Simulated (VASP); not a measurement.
# W32Se63 (a cell with a defect) in VASP: single point with PBE

Aim: the single point of W32Se63 (a cell with a defect) with PBE.

Everything below comes from runs of VASP 6.6.1. Logs are shortened: lines on timing, memory, paths and dates and some standing lists are left out, and cuts for length are marked.

### 1 The cell of the first run

The cell holds a defect, 95 atoms: a = 13.000 Å, b = 13.000 Å, c = 12.826 Å, α = 90.00°, β = 90.00°, γ = 120.00°.

### 2 Single point, PBE

The input, INCAR:

```
  PREC = Accurate
  ENCUT = 400
  EDIFF = 1E-6
  ISMEAR = -1
  SIGMA = 0.01
  LREAL = Auto
  LASPH = True
  NELM = 120
  ALGO = Normal
  ISIF = 2
  LWAVE = False
  LCHARG = False
  GGA = PE
  NBANDS = 466
  GGA_COMPAT = False
```

The input, KPOINTS:

```
Automatic mesh
0
Gamma
  1 1 1
```

The input, POSCAR:

```
W32Se63
1.0
   12.9997095300      0.0000001100      0.0000000000
   -6.4998548600     11.2580786300      0.0000000000
    0.0000000000      0.0000000000     12.8261208300
W Se
32 63
Direct
    0.1668135472      0.0823724023      0.7503997606
    0.0902303662      0.1738187354      0.2506555211
    0.1663941717      0.3320087827      0.7498026977
    0.0804631418      0.4203174579      0.2494564836
    0.1663663604      0.5821627470      0.7499728193
    0.0826412032      0.6699141336      0.2514650410
    0.1665347934      0.8323656540      0.7501800527
    0.0904112613      0.9290086110      0.2536019302
    0.4170361522      0.0816061057      0.7511377857
    0.3440269467      0.1806713231      0.2415367858
    0.4164516525      0.3319561070      0.7508645933
    0.3360123592      0.4114081199      0.2466493215
    0.4163657384      0.5817238598      0.7495923458
    0.3322910676      0.6656052253      0.2516561354
    0.4164998907      0.8317457412      0.7500087616
    0.3334657622      0.9172218726      0.2496334661
    0.6666386485      0.0818948736      0.7500411175
    0.5832922671      0.1676659044      0.2475904478
    0.6661244757      0.3318047466      0.7501401341
    0.5728258332      0.4116411058      0.2447568553
    0.6661937970      0.5819434330      0.7496523795
    0.5821223982      0.6642085370      0.2508037342
    0.6664308832      0.8318684062      0.7496312507
    0.5833444065      0.9154790328      0.2513473904
    0.9165446214      0.0820459627      0.7498342739
    0.8347947037      0.1675104581      0.2513721836
    0.9161842137      0.3319436666      0.7499165280
    0.8303976276      0.4169568417      0.2504077455
    0.9161960116      0.5821905420      0.7497849215
    0.8332664869      0.6678289569      0.2522161644
    0.9165825586      0.8323204347      0.7496689083
    0.8349679822      0.9174115982      0.2524626146
    0.0829195995      0.1655582673      0.8817355730
    0.2036756707      0.1293742054      0.3868986630
    0.0833955532      0.1653243020      0.6184284481
    0.1720777530      0.0897202813      0.1170297723
    0.0828828947      0.4154008996      0.8815114211
    0.1679355379      0.3409105681      0.3800384438
    0.0829385222      0.4154223065      0.6184376481
    0.1671110457      0.3381824827      0.1185409073
    0.0827962476      0.6654264228      0.8815670887
    0.1652007779      0.5856327886      0.3825504270
    0.0831417816      0.6658333306      0.6184472379
    0.1661884753      0.5869944774      0.1190066755
    0.0829438983      0.9156033040      0.8817485934
    0.1681280987      0.8392603473      0.3824215494
    0.0837993757      0.9163462372      0.6182821061
    0.1654943504      0.8376044698      0.1204661971
    0.3333751695      0.1650669732      0.8822814902
    0.4174507645      0.0884500799      0.3771027939
    0.3345657937      0.1653549442      0.6198458681
    0.4173018872      0.0821211136      0.1148171002
    0.3326728427      0.4155797909      0.8814863161
    0.3333321464      0.4144575746      0.6180683236
    0.4166562690      0.3366889750      0.1057409343
    0.3331552143      0.6649979281      0.8815313804
    0.4151651072      0.5752760455      0.3811110986
    0.3330146671      0.6651425354      0.6181711606
    0.4140243978      0.5803047899      0.1199941136
    0.3329675992      0.9144044292      0.8822044599
    0.4162400914      0.8333117277      0.3824697323
    0.3333975995      0.9156025910      0.6187463151
    0.4166034710      0.8317727440      0.1196732060
    0.5840743146      0.1653639131      0.8822839852
    0.6660661036      0.0840710887      0.3811176477
    0.5829394118      0.1650792286      0.6186809017
    0.6681814833      0.0820187846      0.1194248846
    0.5834568352      0.4157630347      0.8816724986
    0.6580146435      0.3326442327      0.3795166180
    0.5820046826      0.4145824602      0.6182894349
    0.6651963397      0.3351958226      0.1165502820
    0.5829923637      0.6653744553      0.8814361060
    0.6599270646      0.5755601058      0.3806684082
    0.5828909215      0.6650807995      0.6179168359
    0.6668989333      0.5825733806      0.1188515234
    0.5832617489      0.9150340191      0.8816247055
    0.6664403428      0.8314308537      0.3829006498
    0.5830131908      0.9153076892      0.6182265944
    0.6677434152      0.8325235801      0.1203847227
    0.8333531523      0.1652835239      0.8816716410
    0.9223570333      0.0861830807      0.3821274620
    0.8331524882      0.1653798991      0.6181989945
    0.9199274509      0.0846036815      0.1212096019
    0.8330826582      0.4155818290      0.8815029228
    0.9140563876      0.3341575435      0.3824717594
    0.8324884960      0.4151713682      0.6183702855
    0.9135529808      0.3332961176      0.1185122938
    0.8329331607      0.6656796559      0.8813512012
    0.9151716492      0.5835278927      0.3828680600
    0.8328608281      0.6655208366      0.6180209204
    0.9155077797      0.5849318623      0.1199047647
    0.8330453816      0.9152885894      0.8815055737
    0.9211234765      0.8376460326      0.3836768782
    0.8332167334      0.9154614430      0.6180486762
    0.9209093162      0.8365700053      0.1222604263
```

Potentials or basis: VASP PAW PBE potentials, release 64 (W_sv, Se).

Started as:

```
$ cat potpaw_PBE.64/W_sv/POTCAR potpaw_PBE.64/Se/POTCAR > POTCAR
$ mpirun -np 1 vasp_gam > vasp.out
```

OUTCAR:

```text
PREC = Accurate
   ENCUT = 400
   EDIFF = 1E-6
   ISMEAR = -1
   LREAL = Auto
   LASPH = True
   NELM = 120
   ISIF = 2
   GGA = PE

 ion  position               nearest neighbor table
   1  0.167  0.082  0.750-  45 2.52  47 2.52  51 2.52  35 2.52  33 2.53  49 2.53  11 3.24   3 3.25
                             7 3.25  25 3.25  31 3.25   9 3.26
   2  0.090  0.174  0.251-  38 2.51  40 2.51  34 2.53  81 2.53  36 2.54  83 2.54  12 3.14   8 3.18
                            10 3.26   4 3.27  26 3.28  32 3.33
   3  0.166  0.332  0.750-  53 2.52  35 2.52  39 2.52  33 2.52  37 2.53  54 2.53  13 3.25   1 3.25
                            25 3.25  11 3.25   5 3.25  27 3.25
   4  0.080  0.420  0.249-  44 2.51  38 2.52  87 2.52  42 2.53  85 2.53  40 2.54  28 3.23   6 3.23
                            14 3.23  26 3.24   2 3.27  12 3.38
   5  0.166  0.582  0.750-  39 2.52  37 2.52  56 2.52  43 2.53  41 2.53  58 2.53  15 3.25   7 3.25
                             3 3.25  29 3.25  27 3.25  13 3.25
   6  0.083  0.670  0.251-  42 2.52  48 2.53  91 2.53  89 2.53  44 2.53  46 2.54  30 3.23   4 3.23
                            16 3.24  14 3.27  28 3.28   8 3.32
   7  0.167  0.832  0.750-  43 2.52  62 2.52  41 2.52  45 2.52  60 2.53  47 2.53   1 3.25   9 3.25
                            31 3.25   5 3.25  29 3.25  15 3.25
   8  0.090  0.929  0.254-  46 2.51  36 2.52  93 2.53  48 2.54  95 2.55  34 2.84   2 3.18  16 3.24
                            32 3.25  10 3.29   6 3.32  30 3.37
   9  0.417  0.082  0.751-  51 2.52  64 2.52  49 2.52  60 2.52  66 2.52  62 2.53  17 3.24  15 3.24
[... 108 lines left out ...]
  94  0.833  0.915  0.618-  31 2.52  23 2.52  25 2.52
  95  0.921  0.837  0.122-  32 2.51  30 2.53   8 2.55

  LATTYP: Found a hexagonal cell.
 ALAT       =    12.9997095300
 C/A-ratio  =     0.9866467247

  Lattice vectors:

 A1 = (  12.9997095300,   0.0000001100,   0.0000000000)
 A2 = (  -6.4998548600,  11.2580786300,   0.0000000000)
 A3 = (   0.0000000000,   0.0000000000,  12.8261208300)

Analysis of symmetry for initial positions (statically):
=====================================================================
 Subroutine PRICEL returns:
 Original cell was already a primitive cell.

 Routine SETGRP: Setting up the symmetry group for a
 hexagonal supercell.

 Subroutine GETGRP returns: Found  1 space group operations
 (whereof  1 operations were pure point group operations)
 out of a pool of 24 trial point group operations.

The static configuration has the point symmetry C_1 .

Analysis of symmetry for dynamics (positions and initial velocities):
=====================================================================
 Subroutine PRICEL returns:
 Original cell was already a primitive cell.

 Routine SETGRP: Setting up the symmetry group for a
 hexagonal supercell.

 Subroutine GETGRP returns: Found  1 space group operations
 (whereof  1 operations were pure point group operations)
 out of a pool of 24 trial point group operations.

The dynamic configuration has the point symmetry C_1 .

 Subroutine INISYM returns: Found  1 space group operations
 (whereof  1 operations are pure point group operations),
 and found     1 'primitive' translations

----------------------------------------------------------------------------------------

[... 230 lines left out ...]

 Found      1 irreducible k-points:

 Following reciprocal coordinates:
   k-points           NKPTS =      1   k-points in BZ     NKDIM =      1   number of bands    NBANDS=    466
   number of dos      NEDOS =    301   number of ions     NIONS =     95
   total plane-waves  NPLWV = 680400
   dimension x,y,z NGX =    90 NGY =   90 NGZ =   84
   dimension x,y,z NGXF=   180 NGYF=  180 NGZF=  168
   ions per type =              32  63
   NGX,Y,Z   is equivalent  to a cutoff of  11.51, 11.51, 10.89 a.u.
   NGXF,Y,Z  is equivalent  to a cutoff of  23.02, 23.02, 21.78 a.u.
 SYSTEM =  unknown system
   PREC   = accura    normal or accurate (medium, high low for compatibility)
   ISTART =      0    job   : 0-new  1-cont  2-samecut
   ICHARG =      2    charge: 1-file 2-atom 10-const
   ISPIN  =      1    spin polarized calculation?
   LNONCOLLINEAR =      F non collinear calculations
   LSORBIT =      F    spin-orbit coupling
   LASPH  =      T    aspherical Exc in radial PAW
   ENCUT  =  400.0 eV  29.40 Ry    5.42 a.u.  21.20 21.20 20.92*2*pi/ulx,y,z
   NELM   =    120;   NELMIN=  2; NELMDL= -5     # of ELM steps
   EDIFF  = 0.1E-05   stopping-criterion for ELM
   LREAL  =      T    real-space projection
   EDIFFG = 0.1E-04   stopping-criterion for IOM
   NSW    =      0    number of steps for IOM
   IBRION =     -1    ionic relax: 0-MD 1-quasi-New 2-CG
   NFREE  =      0    steps in history (QN), initial steepest desc. (CG)
   ISIF   =      2    stress and relaxation
   ISYM   =      2    0-nonsym 1-usesym 2-fastsym
   POTIM  = 0.5000    time-step for ionic-motion
   TEBEG  =    0.0;   TEEND  =   0.0 temperature during run
   PSTRESS=    0.0 pullay stress
   NELECT =     826.0000    total number of electrons
   NUPDOWN=      -1.0000    fix difference up-down
   EMIN   =  10.00;   EMAX   =-10.00  energy-range for DOS
   EFERMI =   0.00;   METHOD = LEGACY
   ISMEAR =    -1;   SIGMA  =   0.01  broadening in eV -4-tet -1-fermi 0-gaus
   EFERMI_NEDOS =   21; number of points for ismear=-14 and -15
   IALGO  =     38    algorithm
   IMIX   =      4    mixing-type and parameters
     AMIX     =   0.40;   BMIX     =  1.00
     AMIX_MAG =   1.60;   BMIX_MAG =  1.00
  volume/ion in A,a.u.               =      19.76       133.34
  Fermi-wavevector in a.u.,A,eV,Ry     =   1.245194  2.353076 21.095951  1.550509
  Thomas-Fermi vector in A             =   2.379427
   LORBIT       =      0    0 simple, 1 ext, 2 COOP (PROOUT), +10 PAW based schemes
   GGA     = PE    functional components
   LHFCALC =     F    Hartree Fock is set to
   AEXX    =    0.0000 exact exchange contribution
   IVDW    =     0    specifies the selected vdW correction
   LEPSILON=     F    determine dielectric tensor
   LRPA    =     F    only Hartree local field effects (RPA)
 non-spin polarized calculation
  energy-cutoff  :      400.00
  volume of cell :     1877.13
 maximum number of plane-waves:     17049
 NGX is ok and might be reduce to    90
   NGX = 43   NGY = 43   NGZ = 41

 number of electron     825.9999919 magnetization

 Free energy of the ion-electron system (eV)
  ---------------------------------------------------
  ext. energy  EPLUGINS =         0.00000000
  ---------------------------------------------------
  free energy    TOTEN  =      -682.70410233 eV

  energy without entropy =     -682.70410233  energy(sigma->0) =     -682.70410233

 E-fermi :   6.9664     XC(G=0): -10.9078

 val. band max:        6.5341298558   @ k =   0.0000   0.0000   0.0000
 cond. band min:       7.4186310184   @ k =   0.0000   0.0000   0.0000
 fundamental gap:      0.8845011626
 Fermi energy:         6.9663712629

 k-point     1 :       0.0000    0.0000    0.0000
  band No.  band energies     occupation
      1     -67.7222      2.00000
      2     -67.7202      2.00000
      3     -67.7183      2.00000
      4     -67.7142      2.00000
      5     -67.7129      2.00000
      6     -67.7111      2.00000
[... 417 lines left out ...]
    424       7.9858      0.00000
    425       8.0175      0.00000
 [bands above 425 left out]

------------------------ aborting loop because EDIFF is reached ----------------------------------------

  FORCE on cell =-STRESS in cart. coord.  units (eV):
  Direction    XX          YY          ZZ          XY          YZ          ZX
  --------------------------------------------------------------------------------------
  -------------------------------------------------------------------------------------
  Total       68.9973267     66.1758704     63.9707103     -1.6165123     -4.1763163     -0.2683954
  in kB       58.8910899     56.4829004     54.6007365     -1.3797371     -3.5645992     -0.2290827
  external PRESSURE =      56.6582422 kB  Pullay stress =       0.0000000 kB

 VOLUME and BASIS-vectors are now :
 -----------------------------------------------------------------------------
  energy-cutoff  :      400.00
  volume of cell :     1877.13
      direct lattice vectors                 reciprocal lattice vectors
    12.999709530  0.000000110  0.000000000     0.076924795  0.044412552  0.000000000
    -6.499854860 11.258078630  0.000000000    -0.000000001  0.088825103  0.000000000
     0.000000000  0.000000000 12.826120830     0.000000000  0.000000000  0.077965896

 POSITION                                       TOTAL-FORCE (eV/Angst)
 -----------------------------------------------------------------------------------
      1.63312      0.92736      9.62472         0.000533      0.003304     -0.009105
      0.04317      1.95687      3.21494        -0.075735     -0.008974     -0.029626
      0.00507      3.73778      9.61706        -0.000854      0.005469     -0.002407
     -1.68601      4.73197      3.19956         0.115634     -0.027637      0.052932
     -1.62126      6.55403      9.61924        -0.002179     -0.000413     -0.003258
     -3.28003      7.54195      3.22532         0.008579      0.015458      0.028553
[... 87 lines left out ...]
      4.88121     10.30634      7.92717        -0.007196      0.010976     -0.047251
      6.53397      9.41817      1.56813         0.045356      0.085371      0.042908
 -----------------------------------------------------------------------------------
    total drift:                                0.030130     -0.039158      0.001540

  FREE ENERGIE OF THE ION-ELECTRON SYSTEM (eV)
  ---------------------------------------------------
  free  energy   TOTEN  =      -682.7041023267 eV

  energy  without entropy=     -682.7041023267  energy(sigma->0) =     -682.70410233
```

Wall time 31 min (1 thread of AMD EPYC 7R13, shared host); peak memory 1.3 GiB.

Results:

* Free energy: -682.7041 eV
* Pressure: 5.7 GPa
* Largest force: 1.949 eV/Å
* Band gap on the k mesh: 0.88 eV

Forces on the atoms (eV/Å):
```
W    0.001  0.003 -0.009
W   -0.076 -0.009 -0.030
W   -0.001  0.005 -0.002
W    0.116 -0.028  0.053
W   -0.002  0.000 -0.003
W    0.009  0.015  0.029
W   -0.001  0.002 -0.001
W    0.035  0.116  0.184
W   -0.012  0.011 -0.026
W    0.016  0.112  0.105
W    0.004  0.010 -0.005
W    0.093  0.147 -0.076
W    0.000  0.002  0.000
W    0.004  0.039 -0.009
W    0.000  0.005 -0.003
W    0.033  0.050  0.040
W   -0.002  0.002 -0.002
W    0.006  0.031 -0.005
W    0.001  0.005 -0.006
W   -0.023  0.030  0.018
W    0.001  0.002  0.000
W   -0.018  0.014 -0.033
W    0.001  0.003  0.000
W   -0.009  0.022 -0.009
W   -0.003  0.003  0.003
W   -0.025  0.032 -0.017
W    0.002  0.002 -0.004
W    0.025  0.022  0.017
W    0.002  0.001  0.004
W    0.004  0.029  0.020
W    0.001  0.002  0.002
W   -0.024  0.045  0.010
Se   0.004 -0.005  0.046
Se  -0.537 -1.839 -0.358
Se  -0.014  0.003 -0.048
Se   0.034  0.039  0.044
Se   0.005  0.007  0.044
Se   0.283 -0.045  0.031
Se   0.009  0.005 -0.057
Se   0.029  0.071 -0.073
Se   0.002  0.001  0.048
Se   0.031 -0.005  0.061
Se  -0.001 -0.006 -0.044
Se   0.001  0.002 -0.016
Se   0.008  0.006  0.042
Se   0.077 -0.014  0.117
Se   0.004 -0.009 -0.046
Se  -0.026  0.065  0.056
Se  -0.005  0.006  0.038
Se   0.017  0.093  0.089
Se  -0.026  0.032 -0.104
Se  -0.074  0.070  0.021
Se  -0.005  0.006  0.048
Se   0.001  0.002 -0.060
Se   0.061  0.108 -0.109
Se  -0.004  0.001  0.041
Se   0.003  0.036  0.035
Se   0.000  0.000 -0.050
Se  -0.008  0.092 -0.129
Se  -0.013  0.023  0.044
Se   0.025  0.016  0.077
Se  -0.006  0.013 -0.052
Se  -0.029  0.034 -0.060
Se  -0.016 -0.003  0.043
Se   0.007  0.014  0.046
Se  -0.001  0.000 -0.056
Se  -0.009  0.020 -0.071
Se   0.014  0.004  0.045
Se   0.010  0.017  0.034
Se   0.010  0.012 -0.057
Se   0.013  0.048 -0.034
Se  -0.002 -0.005  0.045
Se  -0.016  0.012  0.045
Se  -0.003 -0.003 -0.044
Se   0.021  0.042 -0.053
Se   0.005  0.007  0.047
Se  -0.008  0.000  0.033
Se   0.009  0.004 -0.047
Se   0.009  0.031 -0.044
Se  -0.002  0.007  0.045
Se  -0.081  0.037  0.065
Se   0.000  0.000 -0.050
Se  -0.049 -0.017 -0.098
Se  -0.005  0.008  0.045
Se   0.046  0.015  0.054
Se  -0.002  0.009 -0.054
Se   0.045  0.038 -0.027
Se   0.001 -0.001  0.050
Se  -0.002  0.018  0.065
Se   0.003  0.004 -0.051
Se   0.003  0.033 -0.033
Se  -0.004  0.010  0.050
Se  -0.037  0.010  0.092
Se  -0.007  0.011 -0.047
Se   0.045  0.085  0.043
```

Stress tensor (GPa, compression positive):
```
 5.89 -0.14 -0.02
-0.14  5.65 -0.36
-0.02 -0.36  5.46
```

Caveat: the k points lie up to 0.56 Å⁻¹ apart; spin-orbit coupling is left out, which moves the levels of the heavy elements.
